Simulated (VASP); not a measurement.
# Sr8Tl7 (a cell with a defect) in VASP: single point with PBE

Aim: the single point of Sr8Tl7 (a cell with a defect) with PBE.

Program: VASP 6.6.1. These are calculated values, not measurements. Logs are shortened: lines on timing, memory, paths and dates and some standing lists are left out, and cuts for length are marked.

**1. The cell of the first run**

The cell holds a defect, 15 atoms: a = 8.130 Å, b = 8.130 Å, c = 8.130 Å, α = 90.00°, β = 90.00°, γ = 90.00°.

**2. Single point, PBE**

Input file INCAR:

```
SYSTEM = Sr8Tl7
ALGO = Normal ; EDIFF = 1E-6
ENCUT = 400 ; GGA = PE
GGA_COMPAT = .FALSE. ; ISIF = 2
ISMEAR = -1 ; LASPH = .TRUE.
LCHARG = .TRUE. ; LELF = .TRUE.
LREAL = .FALSE. ; LVHAR = .TRUE.
LWAVE = .FALSE. ; NBANDS = 98
NELM = 120 ; PREC = Accurate
SIGMA = 0.05
```

Input file KPOINTS:

```
k-points
0
G
  2 2 2
  0 0 0
```

Input file POSCAR:

```
Sr8Tl7
1.0
    8.1295380000      0.0000000000      0.0000000000
    0.0000000000      8.1295380000      0.0000000000
    0.0000000000      0.0000000000      8.1295380000
Sr Tl
8 7
Direct
   -0.0087691330     -0.0021991410     -0.0047302811
   -0.0086781069      0.0093246381      0.5227696826
    0.0218786111      0.5092759269     -0.0080304686
    0.0156792428      0.4848135281      0.5164265177
    0.4924846898      0.0080002086     -0.0066707358
    0.5028144281      0.0057769581      0.4919194670
    0.4942908195      0.5093004055      0.0037191535
    0.4909109226      0.4784114423      0.4921288270
    0.2271958136      0.2236915554      0.2561256249
    0.2188129264      0.7776589518      0.2723785780
    0.2768245871      0.7451979436      0.7279098763
    0.7714863994      0.2816470013      0.2235646109
    0.7552665354      0.2735435888      0.7776470200
    0.7766491774      0.7236498556      0.2773274447
    0.7229065170      0.7283538130      0.7194652390
```

Potentials or basis: VASP PAW PBE potentials, release 64 (Sr_sv, Tl_d).

Run with:

```sh
$ cat potpaw_PBE.64/Sr_sv/POTCAR potpaw_PBE.64/Tl_d/POTCAR > POTCAR
$ mpirun -np 1 vasp_std > vasp.out
```

OUTCAR:

```text
SYSTEM = Sr8Tl7
   EDIFF = 1E-6
   ENCUT = 400
   GGA = PE
   ISIF = 2
   ISMEAR = -1
   LASPH = .TRUE.
   LREAL = .FALSE.
   NELM = 120
   PREC = Accurate

 ion  position               nearest neighbor table
   1  0.991  0.998  0.995-   9 3.40  10 3.42  13 3.44  12 3.46  14 3.64  11 3.79  15 3.82   2 3.84
                             3 3.98   5 4.06   5 4.08   3 4.17   2 4.29
   2  0.991  0.009  0.523-  10 3.33   9 3.38  14 3.52  15 3.54  13 3.55  11 3.57  12 3.74   1 3.84
                             4 3.87   6 3.98   6 4.17   4 4.27   1 4.29
   3  0.022  0.509  0.992-  12 3.33  13 3.38  14 3.52  10 3.54  11 3.55   9 3.58  15 3.74   7 3.84
                             4 3.87   1 3.98   1 4.17   4 4.27   7 4.29
   4  0.016  0.485  0.516-  14 3.37   9 3.46  13 3.46  11 3.46  15 3.51  10 3.51  12 3.51   8 3.87
                             2 3.87   3 3.87   3 4.27   2 4.27   8 4.27
   5  0.492  0.008  0.993-   9 3.51  11 3.51  13 3.51  12 3.69  10 3.69  15 3.69  14 4.00   6 4.05
                             7 4.06   1 4.06   1 4.08   7 4.08   6 4.08
   6  0.503  0.006  0.492-  11 3.40  15 3.42   9 3.44  10 3.46  14 3.64  13 3.79  12 3.82   8 3.84
                             2 3.98   5 4.05   5 4.08   2 4.17   8 4.29
   7  0.494  0.509  0.004-  13 3.40  12 3.42  11 3.44  15 3.46  14 3.64   9 3.78  10 3.81   3 3.84
                             8 3.98   5 4.06   5 4.08   8 4.17   3 4.29
   8  0.491  0.478  0.492-  15 3.33  11 3.38  14 3.52  12 3.54   9 3.54  13 3.57  10 3.74   6 3.84
                             4 3.87   7 3.98   7 4.17   4 4.27   6 4.29
   9  0.227  0.224  0.256-   2 3.38   1 3.40   6 3.44   4 3.46   5 3.51   8 3.54   3 3.58  10 3.63
                            12 3.74   7 3.78
  10  0.219  0.778  0.272-   2 3.33   1 3.42   6 3.46   4 3.51   3 3.54  14 3.62   9 3.63   5 3.69
                             8 3.74  11 3.74   7 3.81
  11  0.277  0.745  0.728-   8 3.38   6 3.40   7 3.44   4 3.46   5 3.51   3 3.55   2 3.57  15 3.63
                            10 3.74   1 3.79
  12  0.771  0.282  0.224-   3 3.33   7 3.42   1 3.46   4 3.51   8 3.54  14 3.62  13 3.63   5 3.69
                             2 3.74   9 3.74   6 3.82
  13  0.755  0.274  0.778-   3 3.38   7 3.40   1 3.44   4 3.46   5 3.51   2 3.55   8 3.57  12 3.63
                            15 3.74   6 3.79
  14  0.777  0.724  0.277-   4 3.37   3 3.52   8 3.52   2 3.52  12 3.62  15 3.62  10 3.62   7 3.64
                             6 3.64   1 3.64   5 4.00
  15  0.723  0.728  0.719-   8 3.33   6 3.42   7 3.46   4 3.51   2 3.54  14 3.62  11 3.63   5 3.69
                            13 3.74   3 3.74   1 3.82

  LATTYP: Found a simple cubic cell.
 ALAT       =     8.1295380000

  Lattice vectors:

 A1 = (   8.1295380000,   0.0000000000,   0.0000000000)
 A2 = (   0.0000000000,   8.1295380000,   0.0000000000)
 A3 = (   0.0000000000,   0.0000000000,   8.1295380000)

Analysis of symmetry for initial positions (statically):
=====================================================================
 Subroutine PRICEL returns:
 Original cell was already a primitive cell.

 Routine SETGRP: Setting up the symmetry group for a
 simple cubic supercell.

 Subroutine GETGRP returns: Found  1 space group operations
 (whereof  1 operations were pure point group operations)
 out of a pool of 48 trial point group operations.

The static configuration has the point symmetry C_1 .

Analysis of symmetry for dynamics (positions and initial velocities):
=====================================================================
 Subroutine PRICEL returns:
 Original cell was already a primitive cell.

 Routine SETGRP: Setting up the symmetry group for a
 simple cubic supercell.

 Subroutine GETGRP returns: Found  1 space group operations
 (whereof  1 operations were pure point group operations)
 out of a pool of 48 trial point group operations.

The dynamic configuration has the point symmetry C_1 .

 Subroutine INISYM returns: Found  1 space group operations
 (whereof  1 operations are pure point group operations),
 and found     1 'primitive' translations

----------------------------------------------------------------------------------------

                                     Primitive cell

  volume of cell :     537.2762

  direct lattice vectors                    reciprocal lattice vectors
     8.129538000  0.000000000  0.000000000     0.123008220  0.000000000  0.000000000
     0.000000000  8.129538000  0.000000000     0.000000000  0.123008220  0.000000000
[... 58 lines left out ...]
  Shift w.r.t. Gamma in fractional coordinates (k-lattice)
     0.000000000  0.000000000  0.000000000

 Subroutine IBZKPT returns following result:
 ===========================================

 Found      8 irreducible k-points:

 Following reciprocal coordinates:
            Coordinates               Weight
  0.000000  0.000000  0.000000      1.000000
  0.500000  0.000000  0.000000      1.000000
  0.000000  0.500000  0.000000      1.000000
  0.000000  0.000000  0.500000      1.000000
  0.500000  0.500000  0.000000      1.000000
  0.000000  0.500000  0.500000      1.000000
  0.500000  0.000000  0.500000      1.000000
  0.500000  0.500000  0.500000      1.000000
   k-points           NKPTS =      8   k-points in BZ     NKDIM =      8   number of bands    NBANDS=     98
   number of dos      NEDOS =    301   number of ions     NIONS =     15
   total plane-waves  NPLWV = 157464
   dimension x,y,z NGX =    54 NGY =   54 NGZ =   54
   dimension x,y,z NGXF=   108 NGYF=  108 NGZF=  108
   ions per type =               8   7
   NGX,Y,Z   is equivalent  to a cutoff of  11.04, 11.04, 11.04 a.u.
   NGXF,Y,Z  is equivalent  to a cutoff of  22.09, 22.09, 22.09 a.u.
 SYSTEM =  Sr8Tl7
   PREC   = accura    normal or accurate (medium, high low for compatibility)
   ISTART =      0    job   : 0-new  1-cont  2-samecut
   ICHARG =      2    charge: 1-file 2-atom 10-const
   ISPIN  =      1    spin polarized calculation?
   LNONCOLLINEAR =      F non collinear calculations
   LSORBIT =      F    spin-orbit coupling
   LASPH  =      T    aspherical Exc in radial PAW
   ENCUT  =  400.0 eV  29.40 Ry    5.42 a.u.  13.26 13.26 13.26*2*pi/ulx,y,z
   NELM   =    120;   NELMIN=  2; NELMDL= -5     # of ELM steps
   EDIFF  = 0.1E-05   stopping-criterion for ELM
   LREAL  =      F    real-space projection
   EDIFFG = 0.1E-04   stopping-criterion for IOM
   NSW    =      0    number of steps for IOM
   IBRION =     -1    ionic relax: 0-MD 1-quasi-New 2-CG
   NFREE  =      0    steps in history (QN), initial steepest desc. (CG)
   ISIF   =      2    stress and relaxation
   ISYM   =      2    0-nonsym 1-usesym 2-fastsym
   POTIM  = 0.5000    time-step for ionic-motion
   TEBEG  =    0.0;   TEEND  =   0.0 temperature during run
   PSTRESS=    0.0 pullay stress
   NELECT =     171.0000    total number of electrons
   NUPDOWN=      -1.0000    fix difference up-down
   EMIN   =  10.00;   EMAX   =-10.00  energy-range for DOS
   EFERMI =   0.00;   METHOD = LEGACY
   ISMEAR =    -1;   SIGMA  =   0.05  broadening in eV -4-tet -1-fermi 0-gaus
   EFERMI_NEDOS =   21; number of points for ismear=-14 and -15
   IALGO  =     38    algorithm
   IMIX   =      4    mixing-type and parameters
     AMIX     =   0.40;   BMIX     =  1.00
     AMIX_MAG =   1.60;   BMIX_MAG =  1.00
  volume/ion in A,a.u.               =      35.82       241.71
  Fermi-wavevector in a.u.,A,eV,Ry     =   1.117741  2.112223 16.998356  1.249344
  Thomas-Fermi vector in A             =   2.254366
   LORBIT       =      0    0 simple, 1 ext, 2 COOP (PROOUT), +10 PAW based schemes
   GGA     = PE    functional components
   LHFCALC =     F    Hartree Fock is set to
   AEXX    =    0.0000 exact exchange contribution
   IVDW    =     0    specifies the selected vdW correction
   LEPSILON=     F    determine dielectric tensor
   LRPA    =     F    only Hartree local field effects (RPA)
 non-spin polarized calculation
  energy-cutoff  :      400.00
  volume of cell :      537.28
 maximum number of plane-waves:      9808
 NGX is ok and might be reduce to    54
   NGX = 27   NGY = 27   NGZ = 27

 number of electron     170.9999996 magnetization

 Free energy of the ion-electron system (eV)
  ---------------------------------------------------
  ext. energy  EPLUGINS =         0.00000000
  ---------------------------------------------------
  free energy    TOTEN  =       -33.29309654 eV

  energy without entropy =      -33.20558686  energy(sigma->0) =      -33.24934170

 E-fermi :   3.8061     XC(G=0):  -8.8736

 val. band max:        3.7948262288   @ k =   0.5000   0.5000   0.5000
 cond. band min:       3.8610467951   @ k =   0.5000   0.5000   0.5000
 fundamental gap:      0.0662205663
 Fermi energy:         3.8061253241

 k-point     1 :       0.0000    0.0000    0.0000
  band No.  band energies     occupation
      1     -32.3167      2.00000
      2     -32.2015      2.00000
      3     -32.2007      2.00000
      4     -32.1998      2.00000
      5     -32.1008      2.00000
      6     -32.0989      2.00000
[... 789 lines left out ...]
     96       5.5190      0.00000
     97       5.5211      0.00000
 [bands above 97 left out]

------------------------ aborting loop because EDIFF is reached ----------------------------------------

  FORCE on cell =-STRESS in cart. coord.  units (eV):
  Direction    XX          YY          ZZ          XY          YZ          ZX
  --------------------------------------------------------------------------------------
  -------------------------------------------------------------------------------------
  Total        2.6484813      2.6285027      2.6403697      0.1667206      0.1845983     -0.1677765
  in kB        7.8978685      7.8382916      7.8736794      0.4971669      0.5504790     -0.5003156
  external PRESSURE =       7.8699465 kB  Pullay stress =       0.0000000 kB

 VOLUME and BASIS-vectors are now :
 -----------------------------------------------------------------------------
  energy-cutoff  :      400.00
  volume of cell :      537.28
      direct lattice vectors                 reciprocal lattice vectors
     8.129538000  0.000000000  0.000000000     0.123008220  0.000000000  0.000000000
     0.000000000  8.129538000  0.000000000     0.000000000  0.123008220  0.000000000
     0.000000000  0.000000000  8.129538000     0.000000000  0.000000000  0.123008220

 POSITION                                       TOTAL-FORCE (eV/Angst)
 -----------------------------------------------------------------------------------
      8.05825      8.11166      8.09108        -0.000726     -0.003490     -0.001610
      8.05899      0.07580      4.24988        -0.001441      0.001121      0.000921
      0.17786      4.14018      8.06425         0.002801     -0.000037     -0.002204
      0.12747      3.94131      4.19831        -0.001710      0.000666     -0.002225
      4.00367      0.06504      8.07531        -0.000192      0.000460     -0.003578
      4.08765      0.04696      3.99908         0.004403      0.002975      0.001030
      4.01836      4.14038      0.03023        -0.000671      0.000811      0.000741
      3.99088      3.88926      4.00078         0.000764     -0.002647     -0.001177
      1.84700      1.81851      2.08218         0.000567     -0.000139      0.000748
      1.77885      6.32201      2.21431         0.001795     -0.001382     -0.002012
      2.25046      6.05812      5.91757        -0.002944     -0.000602      0.003682
      6.27183      2.28966      1.81748        -0.001966     -0.001615      0.002304
      6.13997      2.22378      6.32191         0.000258     -0.003388     -0.003834
      6.31380      5.88294      2.25454        -0.001113      0.001734      0.001368
      5.87690      5.92118      5.84892         0.000176      0.005534      0.005847
 -----------------------------------------------------------------------------------
    total drift:                                0.000965     -0.000944      0.001060

  FREE ENERGIE OF THE ION-ELECTRON SYSTEM (eV)
  ---------------------------------------------------
  free  energy   TOTEN  =       -33.2930965438 eV

  energy  without entropy=      -33.2055868577  energy(sigma->0) =      -33.24934170
```

Wall time 8.3 min (1 thread of Intel Xeon 8481C, shared host); peak memory 0.51 GiB.

What came out:

| Property | Result |
| --- | --- |
| Free energy | -33.2931 eV |
| Pressure | 0.8 GPa |
| Largest force | 0.008 eV/Å |
| Band gap on the k mesh | zero (an odd number of electrons rules out a gap without spin polarisation) |

Forces in eV/Å, atoms in the order of the input:
```
Sr  -0.001 -0.003 -0.002
Sr  -0.001  0.001  0.001
Sr   0.003  0.000 -0.002
Sr  -0.002  0.001 -0.002
Sr   0.000  0.000 -0.004
Sr   0.004  0.003  0.001
Sr  -0.001  0.001  0.001
Sr   0.001 -0.003 -0.001
Tl   0.001  0.000  0.001
Tl   0.002 -0.001 -0.002
Tl  -0.003 -0.001  0.004
Tl  -0.002 -0.002  0.002
Tl   0.000 -0.003 -0.004
Tl  -0.001  0.002  0.001
Tl   0.000  0.006  0.006
```

Levels at points of the mesh, in eV from the Fermi level:
| k point | band 82 | band 83 | band 84 | band 85 | band 86 | band 87 | band 88 | band 89 | band 90 | band 91 |
| --- | --- | --- | --- | --- | --- | --- | --- | --- | --- | --- |
| (0.00, 0.00, 0.00) | -0.79 | -0.79 | -0.18 | -0.18 | -0.13 | 0.24 | 0.89 | 0.89 | 0.95 | 1.26 |
| (0.50, 0.00, 0.00) | -0.63 | -0.43 | -0.42 | -0.26 | 0.22 | 0.31 | 0.53 | 0.75 | 1.41 | 1.47 |
| (0.00, 0.50, 0.00) | -0.63 | -0.43 | -0.42 | -0.26 | 0.22 | 0.31 | 0.53 | 0.75 | 1.41 | 1.47 |
| (0.00, 0.00, 0.50) | -0.63 | -0.43 | -0.42 | -0.26 | 0.22 | 0.31 | 0.53 | 0.75 | 1.41 | 1.47 |
| (0.50, 0.50, 0.00) | -0.60 | -0.45 | -0.38 | -0.13 | -0.08 | 0.09 | 0.23 | 0.39 | 0.63 | 0.75 |
| (0.00, 0.50, 0.50) | -0.60 | -0.45 | -0.38 | -0.13 | -0.08 | 0.09 | 0.24 | 0.39 | 0.63 | 0.75 |
| (0.50, 0.00, 0.50) | -0.61 | -0.45 | -0.38 | -0.13 | -0.08 | 0.09 | 0.23 | 0.39 | 0.63 | 0.75 |
| (0.50, 0.50, 0.50) | -0.27 | -0.27 | -0.11 | -0.01 | -0.01 | 0.05 | 0.16 | 0.16 | 0.33 | 0.34 |

Caveat: the k points lie up to 0.39 Å⁻¹ apart, too coarse for converged energies and pressures of a metal; spin-orbit coupling is left out, which moves the levels of the heavy elements.

The gap in the log of VASP goes by the Fermi energy; the results here count the filled bands.